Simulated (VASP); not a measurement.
A run of VASP 6.6.1 is set up as follows.

The input INCAR:

```
  ALGO = Normal
  EDIFF = 1E-6
  EDIFFG = -0.01
  ENCUT = 600
  GGA = CA
  IBRION = 2
  ISIF = 3
  ISMEAR = 0
  LASPH = True
  LCHARG = False
  LREAL = False
  LWAVE = False
  NELM = 80
  NSW = 80
  PREC = Accurate
  SIGMA = 0.01
```

KPOINTS

```
k-points
0
Gamma
  8 8 8
```

POSCAR

```
SnO2
1.0
   -2.0000690000      2.0000690000      5.1236790000
    2.0000690000     -2.0000690000      5.1236790000
    2.0000690000      2.0000690000     -5.1236790000
Sn O
2 4
Direct
    0.7500000000      0.2500000000      0.5000000000
    0.0000000000      0.0000000000      0.0000000000
    0.7965230000      0.7965230000      0.0000000000
    0.9534770000      0.4534770000      0.5000000000
    0.2034770000      0.2034770000      0.0000000000
    0.5465230000      0.0465230000      0.5000000000
```

Potentials or basis: VASP PAW LDA potentials, release 64 (Sn_d, O).

Command:

```bash
$ cat potpaw_LDA.64/Sn_d/POTCAR potpaw_LDA.64/O/POTCAR > POTCAR
$ mpirun -np 1 vasp_std > vasp.out
```

Estimate the relaxed cell.

a = 5.818 Å, b = 5.818 Å, c = 5.818 Å, α = 140.03°, β = 140.03°, γ = 57.81°.

Predict the relaxed volume.

13.43 Å³/atom.

Forces in eV/Å, atoms in the order of the input:
```
Sn   0.000  0.000  0.000
Sn   0.000  0.000  0.000
O    0.000  0.000  0.009
O    0.000  0.000 -0.009
O    0.000  0.000 -0.009
O    0.000  0.000  0.009
```

Cost: the LDA cell relaxation behind this (6 atoms in its input) took 7.5 min on one MPI rank of Intel Xeon 6975P-C (Granite Rapids). The host was shared with other jobs, which can slow a run.
